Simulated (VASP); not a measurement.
# Zr30SiO64 (a cell with a defect) in VASP: single point with PBE

Aim: the single point of Zr30SiO64 (a cell with a defect) with PBE.

All numbers are computed with VASP 6.6.1; they aren't measurements. Logs are shortened: lines on timing, memory, paths and dates and some standing lists are left out, and cuts for length are marked.

### Step 1. The cell of the first run

The cell holds a defect, 95 atoms: a = 10.241 Å, b = 10.241 Å, c = 10.568 Å, α = 90.00°, β = 90.00°, γ = 90.00°.

### Step 2. Single point, PBE

Contents of INCAR:

```
SYSTEM = Zr30SiO64
PREC     = Accurate       ! precision mode
ENCUT    = 520            ! plane-wave cutoff, eV
EDIFF    = 1E-6           ! SCF threshold, eV
ISMEAR   = -1             ! smearing method
SIGMA    = 0.01           ! smearing width, eV
LREAL    = Auto         
LASPH    = .True.         ! aspherical terms in the spheres
NELM     = 120            ! most SCF steps
ALGO     = Normal         ! electronic algorithm
ISIF     = 2              ! what is computed and relaxed
LWAVE    = .False.        ! write WAVECAR
LCHARG   = .False.        ! write CHGCAR
GGA      = PE             ! functional
NELECT   = 752.0        
NBANDS   = 427            ! bands
GGA_COMPAT= .False.
```

Contents of KPOINTS:

```
regular mesh
0
Gamma
  1 1 1
  0 0 0
```

Contents of POSCAR:

```
Zr30SiO64
1.0
    7.2416182800      7.2416182800      0.0000000000
   -7.2416182800      7.2416182800      0.0000000000
    0.0000000000      0.0000000000     10.5683374900
Zr O Si
30 64 1
Direct
   -0.0417516516      0.0051877402      0.0044126751
    0.2131802274      0.2349201543      0.0064490362
    0.0128610578      0.2681889461      0.2720561566
    0.2510690431      0.0340340730      0.2753134025
    0.0202538130     -0.0033784030      0.4940084712
    0.0007493280      0.2194161416      0.7482725950
    0.2574397448     -0.0321412358      0.7388310031
   -0.0140919887      0.4963890189      0.0076855793
    0.2206082002      0.7572457717     -0.0045397339
   -0.0149468986      0.7708990336      0.2426923782
    0.2434920726      0.5223705326      0.2433344040
    0.0527959475      0.4811457839      0.5066214409
    0.2834853623      0.7263660640      0.5014369723
    0.0170376039      0.7155220496      0.7326886817
    0.2444107925      0.4594602208      0.7726531494
    0.4574813109      0.0091012257      0.0107939069
    0.7152688924      0.2380468099     -0.0021440809
    0.5065860759      0.2750237616      0.2695840526
    0.7455909671      0.0230822541      0.2622751898
    0.5080851592      0.0007288953      0.4961404494
    0.7630501975      0.2519612220      0.5098223360
    0.4810487202      0.2183535683      0.7541567121
    0.7528028835     -0.0221373706      0.7360248486
    0.4814735110      0.4984637896      0.0055320441
    0.7245844878      0.7587917007     -0.0012945785
    0.4809592549      0.7739891516      0.2353331508
    0.7435996114      0.5135268725      0.2437787248
    0.7748142826      0.7327259458      0.5038764920
    0.5169968616      0.7161589699      0.7438177055
    0.7448648420      0.4750879385      0.7676436072
    0.1094239680      0.1292833900      0.1568820272
    0.3912525214      0.4044714565      0.1739326193
    0.1323487114      0.1286520196      0.4047327810
    0.4474643803      0.3988209074      0.4148504765
    0.1514231072      0.3864099795      0.3540273070
    0.4036132500      0.1282199209      0.3576430381
    0.1324920141      0.3834590139      0.1108126572
    0.3550794125      0.1425154904      0.1166637269
    0.1126079813      0.0838762639      0.6644603806
    0.3743585853      0.3558082021      0.6802586343
    0.0918192598      0.1108412718      0.9085729799
    0.3485151993      0.3678231558      0.9315971445
    0.0987823657      0.3528704360      0.8726003453
    0.3395339412      0.1171759866      0.8639064893
    0.1129159220      0.3594110961      0.6402951949
    0.3899859915      0.0789341982      0.6286998318
    0.1076657063      0.6342203478      0.1498513209
    0.3397039618      0.8903864366      0.1513418264
    0.1378943857      0.6300689027      0.3996167231
    0.3667156138      0.8855299674      0.4046352957
    0.1113675529      0.8923156020      0.3274383448
    0.3725716609      0.6450851118      0.3356512971
    0.0806084617      0.8670547867      0.0776300725
    0.3587572001      0.6378956510      0.0854500833
    0.1726880410      0.6072954089      0.6474357759
    0.3769285863      0.8273450645      0.6556505046
    0.1328576845      0.6040089126      0.9025181504
    0.3604925789      0.8710317032      0.9031495631
    0.1243825248      0.8470952670      0.8323015624
    0.3919810241      0.5950496293      0.8358437313
    0.1402392494      0.8544098698      0.5784206641
    0.4417446429      0.6028685176      0.5752547917
    0.6088781189      0.1272200214      0.1568302635
    0.8987255070      0.4023214685      0.1782199526
    0.6435353100      0.1178367575      0.4138849456
    0.9157774387      0.3622767659      0.4348177759
    0.6841627122      0.3461694741      0.3358230340
    0.8838462516      0.1318731545      0.3515428366
    0.6259162663      0.3832356397      0.1009212437
    0.8510931168      0.1351980338      0.1051288694
    0.6350140534      0.1329274808      0.6558180789
    0.8523411985      0.3394308906      0.6780700671
    0.5898332227      0.1128794649      0.9074847722
    0.8436511743      0.3777421044      0.9318202943
    0.6035020377      0.3579845006      0.8503904518
    0.8463540912      0.1199653552      0.8523712464
    0.6311730238      0.4011868923      0.5895014735
    0.8783555863      0.1038979875      0.5979007293
    0.6078055094      0.6342211737      0.1577861563
    0.8412396748      0.8825622159      0.1516952488
    0.6381932666      0.5923903758      0.4174211861
    0.8725160967      0.8802791013      0.4040589287
    0.6142116248      0.8788746688      0.3321761691
    0.8638265793      0.6412932999      0.3361017360
    0.5841875814      0.8711357411      0.0792657703
    0.8564066430      0.6321966475      0.0847516889
    0.6819585090      0.6385216202      0.6677823524
    0.8833510753      0.8485571609      0.6547078836
    0.6295173359      0.6092477766      0.9075932433
    0.8569001472      0.8727153344      0.9010990448
    0.6232439765      0.8581597077      0.8326112762
    0.8959987998      0.5980885544      0.8338133152
    0.6397991912      0.8756863974      0.5828946908
    0.9214743349      0.6145528196      0.5773633028
    0.5360338804      0.4958316155      0.4995367944
```

Potentials or basis: VASP PAW PBE potentials, release 64 (Zr_sv, O, Si).

Command:

```bash
cat potpaw_PBE.64/Zr_sv/POTCAR potpaw_PBE.64/O/POTCAR potpaw_PBE.64/Si/POTCAR > POTCAR
mpirun -np 1 vasp_gam > vasp.out
```

OUTCAR:

```text
SYSTEM = Zr30SiO64
   PREC = Accurate
   ENCUT = 520
   EDIFF = 1E-6
   ISMEAR = -1
   LREAL = Auto
   LASPH = .True.
   NELM = 120
   ISIF = 2
   GGA = PE
   NELECT = 752.0

 ion  position               nearest neighbor table
   1  0.958  0.005  0.004-  41 2.02  90 2.03  70 2.03  53 2.04  76 2.30  80 2.33  31 2.57  17 3.45
                            25 3.48  10 3.49  19 3.49   6 3.51   2 3.51  23 3.54   9 3.70
   2  0.213  0.235  0.006-  37 2.05  41 2.06  38 2.09  42 2.10  31 2.20  43 2.20  44 2.32  15 3.39
                            16 3.41   6 3.49   3 3.49   1 3.51   4 3.53   8 3.55  22 3.83  24 3.85
   3  0.013  0.268  0.272-  35 2.06  64 2.06  68 2.10  31 2.12  66 2.21  33 2.35  37 2.41  70 2.78
                            12 3.33   4 3.42   2 3.49  11 3.53  21 3.59   5 3.64   8 3.65  19 3.72
   4  0.251  0.034  0.275-  36 2.03  33 2.07  51 2.11  31 2.15  48 2.17  38 2.28  50 2.36   5 3.33
                             3 3.42  16 3.51   2 3.53  20 3.53  26 3.58  18 3.60  10 3.85
   5  0.020  0.997  0.494-  33 2.01  61 2.10  78 2.13  82 2.15  39 2.22  51 2.26  68 2.48  88 2.67
                             4 3.33   6 3.53  10 3.54   7 3.56   3 3.64  28 3.69  21 3.72  19 3.74
   6  0.001  0.219  0.748-  39 2.01  72 2.09  43 2.15  45 2.16  76 2.18  41 2.23  78 2.34   2 3.49
                             1 3.51  15 3.51  21 3.52   5 3.53  23 3.55   7 3.68  30 3.71  12 3.74
   7  0.257  0.968  0.739-  39 2.06  56 2.08  59 2.09  46 2.12  44 2.19  58 2.26  61 2.38  41 2.87
                            22 3.44   9 3.49  13 3.53  16 3.55   5 3.56  14 3.57  20 3.64   6 3.68
   8  0.986  0.496  0.008-  74 2.06  86 2.09  57 2.17  37 2.19  64 2.23  92 2.30  43 2.35  47 2.41
                            27 3.52  30 3.55   2 3.55   9 3.60  11 3.64  15 3.65   3 3.65  14 3.69
   9  0.221  0.757  0.995-  53 2.02  57 2.06  58 2.09  54 2.10  59 2.19  47 2.36  48 2.46   7 3.49
                            14 3.50  16 3.54  10 3.56  11 3.56   8 3.60  26 3.68   1 3.70  24 3.76
  10  0.985  0.771  0.243-  51 2.01  84 2.07  80 2.10  47 2.12  53 2.23  82 2.34  86 2.56  49 2.70
                             1 3.49  28 3.52   5 3.54   9 3.56  19 3.57  27 3.61  11 3.67  25 3.71
  11  0.243  0.522  0.243-  35 2.05  47 2.06  52 2.07  32 2.07  49 2.26  37 2.30  54 2.36  12 3.43
                            13 3.46  24 3.51   3 3.53  26 3.54   9 3.56   8 3.64  10 3.67  18 3.71
  12  0.053  0.481  0.507-  45 1.98  66 2.01  94 2.06  49 2.09  35 2.14  55 2.32   3 3.33  14 3.41
                            11 3.43  15 3.44  13 3.45   6 3.74  21 3.78  28 3.84
  13  0.283  0.726  0.501-  49 2.09  50 2.10  61 2.13  52 2.14  56 2.15  62 2.20  55 2.27  12 3.45
                            11 3.46  26 3.50  95 3.50  29 3.51   7 3.53  20 3.63  14 3.66   5 3.86
  14  0.017  0.716  0.733-  92 2.03  59 2.03  88 2.10  55 2.14  94 2.17  57 2.44  61 2.50  90 2.91
                            12 3.41  28 3.47   9 3.50  15 3.53   7 3.57  13 3.66   8 3.69  30 3.74
  15  0.244  0.459  0.773-  40 1.96  43 2.13  55 2.14  60 2.16  45 2.20  42 2.20  57 2.32   2 3.39
                            12 3.44  22 3.47  24 3.48   6 3.51  14 3.53   8 3.65  29 3.85   9 3.86
  16  0.457  0.009  0.011-  73 2.04  85 2.05  38 2.05  58 2.07  44 2.26  48 2.27  63 2.50  26 3.39
                             2 3.41  22 3.47   4 3.51  17 3.53   9 3.54   7 3.55  25 3.75  18 3.89
  17  0.715  0.238  0.998-  73 2.05  69 2.06  74 2.06  70 2.08  75 2.29  63 2.30  76 2.37   1 3.45
                            30 3.45  22 3.53  16 3.53  19 3.57  24 3.59  18 3.60   8 3.83  27 3.85
  18  0.507  0.275  0.270-  32 2.04  36 2.06  67 2.08  34 2.08  63 2.19  69 2.43  38 2.62  65 2.62
                            95 3.33  27 3.45  19 3.56   4 3.60  17 3.60  24 3.62  21 3.66  20 3.69
  19  0.746  0.023  0.262-  68 2.03  63 2.08  80 2.10  83 2.13  65 2.15  70 2.29  82 2.46  20 3.48
                             1 3.49  21 3.52  18 3.56  10 3.57  17 3.57   3 3.72  26 3.73   5 3.74
  20  0.508  0.001  0.496-  46 2.02  65 2.03  93 2.07  50 2.10  36 2.23  83 2.40  71 2.52  56 2.79
                            19 3.48  22 3.53   4 3.53  23 3.57  26 3.61  13 3.63   7 3.64  21 3.67
  21  0.763  0.252  0.510-  66 2.09  65 2.10  78 2.14  72 2.19  77 2.21  67 2.23  71 2.36  68 2.42
[... 7 lines left out ...]
  25  0.725  0.759  0.999-  85 2.03  89 2.05  90 2.06  86 2.08  91 2.28  80 2.38  79 2.43  29 3.46
                             1 3.48  26 3.54  23 3.58  27 3.61  24 3.65  10 3.71  16 3.75   8 3.79
  26  0.481  0.774  0.235-  83 2.02  52 2.02  48 2.07  79 2.10  85 2.20  50 2.42  54 2.45  16 3.39
                            13 3.50  25 3.54  11 3.54   4 3.58  20 3.61   9 3.68  24 3.72  19 3.73
[... 384 lines left out ...]
   NUPDOWN=      -1.0000    fix difference up-down
   EMIN   =  10.00;   EMAX   =-10.00  energy-range for DOS
   EFERMI =   0.00;   METHOD = LEGACY
   ISMEAR =    -1;   SIGMA  =   0.01  broadening in eV -4-tet -1-fermi 0-gaus
   EFERMI_NEDOS =   21; number of points for ismear=-14 and -15
   IALGO  =     38    algorithm
   IMIX   =      4    mixing-type and parameters
     AMIX     =   0.40;   BMIX     =  1.00
     AMIX_MAG =   1.60;   BMIX_MAG =  1.00
  volume/ion in A,a.u.               =      11.67        78.74
  Fermi-wavevector in a.u.,A,eV,Ry     =   1.438505  2.718381 28.154502  2.069298
  Thomas-Fermi vector in A             =   2.557465
   LORBIT       =      0    0 simple, 1 ext, 2 COOP (PROOUT), +10 PAW based schemes
   GGA     = PE    functional components
   LHFCALC =     F    Hartree Fock is set to
   AEXX    =    0.0000 exact exchange contribution
   IVDW    =     0    specifies the selected vdW correction
   LEPSILON=     F    determine dielectric tensor
   LRPA    =     F    only Hartree local field effects (RPA)
 non-spin polarized calculation
  energy-cutoff  :      520.00
  volume of cell :     1108.43
 maximum number of plane-waves:     14904
 NGX is ok and might be reduce to    80
   NGX = 39   NGY = 39   NGZ = 39

 number of electron     751.9999948 magnetization

 Free energy of the ion-electron system (eV)
  ---------------------------------------------------
  ext. energy  EPLUGINS =         0.00000000
  ---------------------------------------------------
  free energy    TOTEN  =      -864.02788810 eV

  energy without entropy =     -864.02788810  energy(sigma->0) =     -864.02788810

 E-fermi :   6.1555     XC(G=0): -11.3499

 val. band max:        5.8352473835   @ k =   0.0000   0.0000   0.0000
 cond. band min:       9.7482667654   @ k =   0.0000   0.0000   0.0000
 fundamental gap:      3.9130193818
 Fermi energy:         6.1554771915

 k-point     1 :       0.0000    0.0000    0.0000
  band No.  band energies     occupation
      1     -42.0008      2.00000
      2     -41.9898      2.00000
      3     -41.9536      2.00000
      4     -41.9330      2.00000
      5     -41.9149      2.00000
      6     -41.9077      2.00000
[... 380 lines left out ...]
    387      10.1939      0.00000
    388      10.2082      0.00000
 [bands above 388 left out]

------------------------ aborting loop because EDIFF is reached ----------------------------------------

  FORCE on cell =-STRESS in cart. coord.  units (eV):
  Direction    XX          YY          ZZ          XY          YZ          ZX
  --------------------------------------------------------------------------------------
  -------------------------------------------------------------------------------------
  Total       71.2755372     74.7337150     76.8209398      6.0699566     -0.2398077     -3.2873021
  in kB      103.0251262    108.0237446    111.0407207      8.7738103     -0.3466297     -4.7516262
  external PRESSURE =     107.3631971 kB  Pullay stress =       0.0000000 kB

 VOLUME and BASIS-vectors are now :
 -----------------------------------------------------------------------------
  energy-cutoff  :      520.00
  volume of cell :     1108.43
      direct lattice vectors                 reciprocal lattice vectors
     7.241618280  7.241618280  0.000000000     0.069045341  0.069045341  0.000000000
    -7.241618280  7.241618280  0.000000000    -0.069045341  0.069045341  0.000000000
     0.000000000  0.000000000 10.568337490     0.000000000  0.000000000  0.094622262

 POSITION                                       TOTAL-FORCE (eV/Angst)
 -----------------------------------------------------------------------------------
      6.90170      6.97684      0.04663         0.011370      0.013360      0.011106
     -0.15743      3.24497      0.06816         0.022263      0.010202     -0.003007
     -1.84899      2.03526      2.87518         0.021944     -0.018889     -0.004751
      1.57168      2.06461      2.90960         0.009312     -0.009385     -0.015850
     -7.07048      7.36382      5.22085        -0.007862     -0.020195      0.027295
     -1.58350      1.59435      7.90800        -0.016190      0.000401      0.009498
[... 87 lines left out ...]
      2.22261     11.12332      6.10177        -0.002393     -0.006573      0.008943
      0.29113      7.47238      5.27927        -0.016096     -0.007562      0.015582
 -----------------------------------------------------------------------------------
    total drift:                                0.009337     -0.015693     -0.002732

  FREE ENERGIE OF THE ION-ELECTRON SYSTEM (eV)
  ---------------------------------------------------
  free  energy   TOTEN  =      -864.0278881043 eV

  energy  without entropy=     -864.0278881043  energy(sigma->0) =     -864.02788810
```

It took 27 min on 1 thread of Intel Xeon 8259CL, shared host; peak memory 1.1 GiB.

What came out:

```yaml
Free_energy: -864.0279 eV
Largest_force: 0.060 eV/Å
```

Forces on the atoms (eV/Å):
```
Zr   0.011  0.013  0.011
Zr   0.022  0.010 -0.003
Zr   0.022 -0.019 -0.005
Zr   0.009 -0.009 -0.016
Zr  -0.008 -0.020  0.027
Zr  -0.016  0.000  0.009
Zr  -0.012  0.016  0.005
Zr   0.014  0.018  0.000
Zr   0.014  0.019  0.007
Zr   0.012 -0.013 -0.013
Zr   0.020 -0.001 -0.009
Zr  -0.007  0.013 -0.011
Zr   0.003  0.005  0.017
Zr  -0.003  0.013 -0.010
Zr  -0.042  0.007  0.013
Zr   0.002  0.010  0.003
Zr   0.013 -0.005  0.001
Zr   0.010 -0.024 -0.009
Zr   0.006 -0.020 -0.004
Zr  -0.009 -0.009 -0.006
Zr  -0.007 -0.010  0.010
Zr   0.041  0.003  0.020
Zr  -0.022  0.017  0.001
Zr   0.014  0.011  0.001
Zr   0.005  0.009  0.006
Zr   0.008 -0.006 -0.015
Zr  -0.001 -0.006 -0.017
Zr  -0.021 -0.014 -0.008
Zr  -0.026 -0.003 -0.004
Zr  -0.011 -0.002  0.006
O    0.008 -0.011 -0.012
O   -0.011  0.002 -0.021
O   -0.020  0.038 -0.013
O   -0.004 -0.035 -0.027
O    0.005  0.008  0.025
O    0.011  0.001  0.025
O   -0.022  0.009  0.019
O   -0.011  0.010  0.024
O    0.012 -0.007 -0.029
O   -0.017  0.005 -0.058
O    0.003  0.007 -0.029
O    0.009 -0.004 -0.011
O   -0.003 -0.006  0.009
O   -0.013 -0.009  0.009
O    0.029 -0.007  0.025
O   -0.017 -0.001  0.011
O   -0.014 -0.006 -0.020
O   -0.019 -0.009 -0.014
O   -0.016 -0.003 -0.022
O   -0.006 -0.010 -0.016
O    0.007  0.019  0.020
O    0.014 -0.011  0.023
O   -0.004 -0.007  0.022
O   -0.003  0.005  0.019
O    0.004  0.008 -0.007
O    0.002  0.000 -0.013
O    0.008 -0.018 -0.020
O    0.010 -0.004 -0.021
O   -0.011  0.007  0.023
O   -0.008 -0.019  0.017
O    0.006 -0.012  0.015
O   -0.019  0.006  0.013
O   -0.006 -0.008 -0.014
O   -0.001  0.004 -0.018
O   -0.003  0.021 -0.023
O   -0.008 -0.014 -0.016
O    0.014  0.004  0.023
O    0.008  0.019  0.021
O   -0.009  0.005  0.021
O   -0.020  0.010  0.032
O    0.011  0.011 -0.019
O    0.010 -0.003 -0.017
O    0.008 -0.004 -0.024
O    0.002 -0.001 -0.014
O   -0.008 -0.014  0.014
O   -0.007  0.000  0.008
O    0.025  0.009  0.026
O    0.000 -0.006  0.012
O   -0.005 -0.001 -0.014
O    0.001 -0.009 -0.023
O    0.005  0.025 -0.017
O   -0.005  0.002 -0.018
O    0.011  0.014  0.030
O    0.001 -0.001  0.023
O   -0.001  0.005  0.019
O    0.002  0.006  0.019
O    0.015  0.017 -0.028
O    0.013  0.006 -0.015
O    0.004 -0.016 -0.014
O    0.006 -0.011 -0.034
O   -0.009  0.009  0.026
O    0.000 -0.008  0.021
O    0.014 -0.011  0.012
O   -0.002 -0.007  0.009
Si  -0.016 -0.008  0.016
```

Levels at points of the mesh, in eV from the Fermi level:
| k point | band 373 | band 374 | band 375 | band 376 | band 377 | band 378 | band 379 | band 380 |
| --- | --- | --- | --- | --- | --- | --- | --- | --- |
| (0.00, 0.00, 0.00) | -0.51 | -0.43 | -0.36 | -0.32 | 3.59 | 3.65 | 3.68 | 3.71 |

Caveat: the k points lie up to 0.61 Å⁻¹ apart; the cell carries a net charge on a neutralising background, which shifts energy and pressure; the cell is charged against a uniform background, so pressure and absolute levels hang on convention.
